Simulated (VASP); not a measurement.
# BaGePb (P4/nmm) in VASP: single point with r2SCAN

Aim: the single point of BaGePb with r2SCAN.

All numbers are computed with VASP 6.6.1; they aren't measurements. Logs are shortened: lines on timing, memory, paths and dates and some standing lists are left out, and cuts for length are marked.

## (1) The cell of the first run

The structure is tetragonal, space group P4/nmm (No. 129). Conventional cell: a = 4.838 Å, b = 4.838 Å, c = 8.461 Å, α = 90.00°, β = 90.00°, γ = 90.00°. Pb (site symmetry -4m2) has 4 Ba at 2.81 Å and 4 Pb at 3.42 Å and 4 Ge at 3.58 Å within 3.7 Å. Within 3.7 Å of Ba (site symmetry 4mm) lie 4 Pb at 2.81 Å and 4 Ge at 3.63 Å. Within 4.9 Å of Ge (site symmetry 4mm) lie 4 Pb at 3.58 Å and 6 Ba at 3.63 to 4.40 Å and 8 Ge at 4.67 to 4.84 Å.

## (2) Single point, r2SCAN

Contents of POSCAR:

```
BaGePb
1.0
    4.8384540000      0.0000000000      0.0000000000
    0.0000000000      4.8384540000      0.0000000000
    0.0000000000      0.0000000000      8.4607660000
Pb Ba Ge
2 2 2
Direct
    0.0000000000      0.0000000000      0.0000000000
    0.5000000000      0.5000000000      0.0000000000
    0.0000000000      0.5000000000      0.1680000000
    0.5000000000      0.0000000000      0.8320000000
    0.0000000000      0.5000000000      0.6880000000
    0.5000000000      0.0000000000      0.3120000000
```

Contents of INCAR.step1:

```
SYSTEM = BaGePb
PREC = Accurate ; ENCUT = 520
ISMEAR = 0 ; SIGMA = 0.2896
LREAL = .False. ; LASPH = .True.
NELM = 100 ; NBANDS = 47
GGA = PE ; ALGO = Normal
EDIFF = 1E-4 ; LWAVE = .True.
LCHARG = .False.
```

Contents of INCAR.step2:

```
SYSTEM = BaGePb
PREC = Accurate ; ENCUT = 520
EDIFF = 1E-6 ; ISMEAR = 0
SIGMA = 0.2896 ; LREAL = .False.
LASPH = .True. ; NELM = 100
ALGO = Normal ; ISIF = 2
LWAVE = .False. ; LCHARG = .False.
METAGGA = R2SCAN ; LMIXTAU = .True.
NBANDS = 47 ; ISTART = 1
```

Contents of KPOINTS:

```
regular mesh
0
Gamma
  7 7 4
  0 0 0
```

Potentials or basis: VASP PAW PBE potentials, release 64 (Pb_d, Ba_sv, Ge_d).

On the command line:

```sh
$ cat potpaw_PBE.64/Pb_d/POTCAR potpaw_PBE.64/Ba_sv/POTCAR potpaw_PBE.64/Ge_d/POTCAR > POTCAR
$ cp INCAR.step1 INCAR
$ mpirun -np 1 vasp_std > vasp.out
$ cp INCAR.step2 INCAR
$ mpirun -np 1 vasp_std > vasp.out
```

OUTCAR:

```text
SYSTEM = BaGePb
   PREC = Accurate
   ENCUT = 520
   EDIFF = 1E-6
   ISMEAR = 0
   LREAL = .False.
   LASPH = .True.
   NELM = 100
   ISIF = 2
   METAGGA = R2SCAN
   ISTART = 1

 ion  position               nearest neighbor table
   1  0.000  0.000  0.000-   3 2.81   4 2.81   3 2.81   4 2.81   2 3.42   2 3.42   2 3.42   2 3.42

   2  0.500  0.500  0.000-   3 2.81   4 2.81   4 2.81   3 2.81   1 3.42   1 3.42   1 3.42   1 3.42

   3  0.000  0.500  0.168-   1 2.81   2 2.81   1 2.81   2 2.81   6 3.63   6 3.63   6 3.63   6 3.63
                             4 4.45   4 4.45   4 4.45   4 4.45
   4  0.500  0.000  0.832-   1 2.81   2 2.81   2 2.81   1 2.81   5 3.63   5 3.63   5 3.63   5 3.63
                             3 4.45   3 4.45   3 4.45   3 4.45
   5  0.000  0.500  0.688-   4 3.63   4 3.63   4 3.63   4 3.63
   6  0.500  0.000  0.312-   3 3.63   3 3.63   3 3.63   3 3.63

  LATTYP: Found a simple tetragonal cell.
 ALAT       =     4.8384540000
 C/A-ratio  =     1.7486507054

  Lattice vectors:

 A1 = (   4.8384540000,   0.0000000000,   0.0000000000)
 A2 = (   0.0000000000,   4.8384540000,   0.0000000000)
 A3 = (   0.0000000000,   0.0000000000,   8.4607660000)

Analysis of symmetry for initial positions (statically):
=====================================================================
 Subroutine PRICEL returns:
 Original cell was already a primitive cell.

 Routine SETGRP: Setting up the symmetry group for a
 simple tetragonal supercell.

 Subroutine GETGRP returns: Found 16 space group operations
 (whereof  8 operations were pure point group operations)
 out of a pool of 16 trial point group operations.

The static configuration has the point symmetry D_2d.
 The point group associated with its full space group is D_4h.

Analysis of symmetry for dynamics (positions and initial velocities):
=====================================================================
 Subroutine PRICEL returns:
 Original cell was already a primitive cell.

 Routine SETGRP: Setting up the symmetry group for a
 simple tetragonal supercell.

 Subroutine GETGRP returns: Found 16 space group operations
 (whereof  8 operations were pure point group operations)
 out of a pool of 16 trial point group operations.

The dynamic configuration has the point symmetry D_2d.
 The point group associated with its full space group is D_4h.

 Subroutine INISYM returns: Found 16 space group operations
 (whereof  8 operations are pure point group operations),
 and found     1 'primitive' translations

----------------------------------------------------------------------------------------

                                     Primitive cell

  volume of cell :     198.0719

  direct lattice vectors                    reciprocal lattice vectors
     4.838454000  0.000000000  0.000000000     0.206677588  0.000000000  0.000000000
     0.000000000  4.838454000  0.000000000     0.000000000  0.206677588  0.000000000
     0.000000000  0.000000000  8.460766000     0.000000000  0.000000000  0.118192608

  length of vectors
     4.838454000  4.838454000  8.460766000     0.206677588  0.206677588  0.118192608

  position of ions in fractional coordinates (direct lattice)
     0.000000000  0.000000000  0.000000000
     0.500000000  0.500000000  0.000000000
     0.000000000  0.500000000  0.168000000
     0.500000000  0.000000000  0.832000000
     0.000000000  0.500000000  0.688000000
     0.500000000  0.000000000  0.312000000

  ion indices of the primitive-cell ions
   primitive index   ion index
                 1           1
                 2           2
                 3           3
                 4           4
                 5           5
                 6           6

----------------------------------------------------------------------------------------

 KPOINTS: regular mesh

Automatic generation of k-mesh.
 Grid dimensions read from file:
 generate k-points for:    7    7    4

 Generating k-lattice:

  Cartesian coordinates                     Fractional coordinates (reciprocal lattice)
     0.029525370  0.000000000  0.000000000     0.142857143  0.000000000  0.000000000
     0.000000000  0.029525370  0.000000000     0.000000000  0.142857143  0.000000000
     0.000000000  0.000000000  0.029548152     0.000000000  0.000000000  0.250000000

  Length of vectors
     0.029525370  0.029525370  0.029548152

  Shift w.r.t. Gamma in fractional coordinates (k-lattice)
     0.000000000  0.000000000  0.000000000

 Subroutine IBZKPT returns following result:
 ===========================================

 Found     30 irreducible k-points:

 Following reciprocal coordinates:
            Coordinates               Weight
  0.000000  0.000000  0.000000      1.000000
  0.142857  0.000000  0.000000      4.000000
  0.285714  0.000000  0.000000      4.000000
  0.428571  0.000000  0.000000      4.000000
  0.142857  0.142857  0.000000      4.000000
  0.285714  0.142857  0.000000      8.000000
[... 16 lines left out ...]
  0.285714  0.000000  0.500000      4.000000
  0.428571  0.000000  0.500000      4.000000
 [... further k-points ...]
   k-points           NKPTS =     30   k-points in BZ     NKDIM =     30   number of bands    NBANDS=     47
   number of dos      NEDOS =    301   number of ions     NIONS =      6
   total plane-waves  NPLWV =  82944
   dimension x,y,z NGX =    36 NGY =   36 NGZ =   64
   dimension x,y,z NGXF=    72 NGYF=   72 NGZF=  128
   ions per type =               2   2   2
   NGX,Y,Z   is equivalent  to a cutoff of  12.37, 12.37, 12.58 a.u.
   NGXF,Y,Z  is equivalent  to a cutoff of  24.74, 24.74, 25.15 a.u.
 SYSTEM =  BaGePb
   PREC   = accura    normal or accurate (medium, high low for compatibility)
   ISTART =      1    job   : 0-new  1-cont  2-samecut
   ICHARG =      0    charge: 1-file 2-atom 10-const
   ISPIN  =      1    spin polarized calculation?
   LNONCOLLINEAR =      F non collinear calculations
   LSORBIT =      F    spin-orbit coupling
   LASPH  =      T    aspherical Exc in radial PAW
   ENCUT  =  520.0 eV  38.22 Ry    6.18 a.u.   9.00  9.00 15.73*2*pi/ulx,y,z
   NELM   =    100;   NELMIN=  2; NELMDL=  0     # of ELM steps
   EDIFF  = 0.1E-05   stopping-criterion for ELM
   LREAL  =      F    real-space projection
   EDIFFG = 0.1E-04   stopping-criterion for IOM
   NSW    =      0    number of steps for IOM
   IBRION =     -1    ionic relax: 0-MD 1-quasi-New 2-CG
   NFREE  =      0    steps in history (QN), initial steepest desc. (CG)
   ISIF   =      2    stress and relaxation
   ISYM   =      2    0-nonsym 1-usesym 2-fastsym
   POTIM  = 0.5000    time-step for ionic-motion
   TEBEG  =    0.0;   TEEND  =   0.0 temperature during run
   PSTRESS=    0.0 pullay stress
   NELECT =      76.0000    total number of electrons
   NUPDOWN=      -1.0000    fix difference up-down
   EMIN   =  10.00;   EMAX   =-10.00  energy-range for DOS
   EFERMI =   0.00;   METHOD = LEGACY
   ISMEAR =     0;   SIGMA  =   0.29  broadening in eV -4-tet -1-fermi 0-gaus
   EFERMI_NEDOS =   21; number of points for ismear=-14 and -15
   IALGO  =     38    algorithm
   IMIX   =      4    mixing-type and parameters
     AMIX     =   0.40;   BMIX     =  1.00
     AMIX_MAG =   1.60;   BMIX_MAG =  1.00
  volume/ion in A,a.u.               =      33.01       222.78
  Fermi-wavevector in a.u.,A,eV,Ry     =   1.189611  2.248039 19.254623  1.415175
  Thomas-Fermi vector in A             =   2.325715
   LORBIT       =      0    0 simple, 1 ext, 2 COOP (PROOUT), +10 PAW based schemes
   METAGGA = R2SCAN    functional components
   LHFCALC =     F    Hartree Fock is set to
   AEXX    =    0.0000 exact exchange contribution
   IVDW    =     0    specifies the selected vdW correction
   LEPSILON=     F    determine dielectric tensor
   LRPA    =     F    only Hartree local field effects (RPA)
 non-spin polarized calculation
 Gauss-broadening in eV      SIGMA  =   0.29
  energy-cutoff  :      520.00
  volume of cell :      198.07
 maximum number of plane-waves:      5360
 NGX is ok and might be reduce to    36

 number of electron      75.9999969 magnetization

 Free energy of the ion-electron system (eV)
  ---------------------------------------------------
  ext. energy  EPLUGINS =         0.00000000
  ---------------------------------------------------
  free energy    TOTEN  =      -185.67812009 eV

  energy without entropy =     -185.52962586  energy(sigma->0) =     -185.60387298

 E-fermi :   4.0240     XC(G=0):  -9.7223

 val. band max:        4.0228874519   @ k =   0.1429   0.1429   0.2500
 cond. band min:       4.0382364745   @ k =   0.4286   0.0000   0.0000
 fundamental gap:      0.0153490226
 Fermi energy:         4.0240055443

 k-point     1 :       0.0000    0.0000    0.0000
  band No.  band energies     occupation
      1     -24.8663      2.00000
      2     -24.7974      2.00000
      3     -21.2753      2.00000
      4     -21.2753      2.00000
      5     -21.2542      2.00000
      6     -21.2542      2.00000
[... 39 lines left out ...]
     46       7.4314      0.00000
     47       7.5263      0.00000

 k-point     2 :       0.1429    0.0000    0.0000
  band No.  band energies     occupation
      1     -24.8594      2.00000
      2     -24.7973      2.00000
      3     -21.2753      2.00000
      4     -21.2753      2.00000
      5     -21.2542      2.00000
      6     -21.2542      2.00000
[... 39 lines left out ...]
     46       7.5281      0.00000
     47       7.8822      0.00000

 k-point     3 :       0.2857    0.0000    0.0000
  band No.  band energies     occupation
      1     -24.8421      2.00000
      2     -24.7991      2.00000
      3     -21.2753      2.00000
      4     -21.2753      2.00000
      5     -21.2541      2.00000
      6     -21.2541      2.00000
[... 39 lines left out ...]
     46       7.9373      0.00000
     47       8.5107      0.00000

 k-point     4 :       0.4286    0.0000    0.0000
  band No.  band energies     occupation
      1     -24.8220      2.00000
      2     -24.8067      2.00000
      3     -21.2752      2.00000
      4     -21.2752      2.00000
      5     -21.2540      2.00000
      6     -21.2540      2.00000
[... 939 lines left out ...]
     46       7.5937      0.00000
     47       7.9659      0.00000

 k-point    23 :       0.2857    0.0000    0.5000
  band No.  band energies     occupation
      1     -24.8420      2.00000
      2     -24.7992      2.00000
      3     -21.2754      2.00000
      4     -21.2752      2.00000
      5     -21.2541      2.00000
      6     -21.2541      2.00000
[... 39 lines left out ...]
     46       7.6845      0.00000
     47       8.6011      0.00000

 k-point    24 :       0.4286    0.0000    0.5000
  band No.  band energies     occupation
      1     -24.8220      2.00000
      2     -24.8067      2.00000
      3     -21.2753      2.00000
      4     -21.2752      2.00000
      5     -21.2540      2.00000
      6     -21.2540      2.00000
[... 39 lines left out ...]
     46       8.1114      0.00000
     47       8.2051      0.00000

 [... further k-points ...]
[... 5 lines left out ...]
  --------------------------------------------------------------------------------------
  -------------------------------------------------------------------------------------
  Total       27.2296865     27.2296865     12.4494101      0.0000000      0.0000000     -0.0000000
  in kB      220.2572979    220.2572979    100.7016160      0.0000000      0.0000000     -0.0000000
  external PRESSURE =     180.4054039 kB  Pullay stress =       0.0000000 kB

 VOLUME and BASIS-vectors are now :
 -----------------------------------------------------------------------------
  energy-cutoff  :      520.00
  volume of cell :      198.07
      direct lattice vectors                 reciprocal lattice vectors
     4.838454000  0.000000000  0.000000000     0.206677588  0.000000000  0.000000000
     0.000000000  4.838454000  0.000000000     0.000000000  0.206677588  0.000000000
     0.000000000  0.000000000  8.460766000     0.000000000  0.000000000  0.118192608

 POSITION                                       TOTAL-FORCE (eV/Angst)
 -----------------------------------------------------------------------------------
      0.00000      0.00000      0.00000         0.000000     -0.000000     -0.000000
      2.41923      2.41923      0.00000         0.000000      0.000000     -0.000000
      0.00000      2.41923      1.42141         0.000000      0.000000      7.743707
      2.41923      0.00000      7.03936         0.000000      0.000000     -7.743707
      0.00000      2.41923      5.82101         0.000000     -0.000000      1.219138
      2.41923      0.00000      2.63976        -0.000000      0.000000     -1.219138
 -----------------------------------------------------------------------------------
    total drift:                                0.000000      0.000000      0.000000

  FREE ENERGIE OF THE ION-ELECTRON SYSTEM (eV)
  ---------------------------------------------------
  free  energy   TOTEN  =      -185.6781200937 eV

  energy  without entropy=     -185.5296258643  energy(sigma->0) =     -185.60387298
```

It took 18 min on 1 thread of Intel Xeon 8481C, shared host; peak memory 0.47 GiB.

What came out:

```yaml
Free_energy: -185.6781 eV
Pressure: 18.0 GPa
Largest_force: 7.744 eV/Å
Band_gap_on_the_k_mesh: zero (bands 38 and 39 overlap by 0.19 eV)
```

Forces on the atoms (eV/Å):
```
Pb   0.000  0.000  0.000
Pb   0.000  0.000  0.000
Ba   0.000  0.000  7.744
Ba   0.000  0.000 -7.744
Ge   0.000  0.000  1.219
Ge   0.000  0.000 -1.219
```

Caveat: the stress differs along the axes, from 10 to 22 GPa; so wide a smearing shifts energies and pressures; the PAW data sets were made with another functional, which shifts forces and pressure a little; spin-orbit coupling is left out, which moves the levels of the heavy elements.
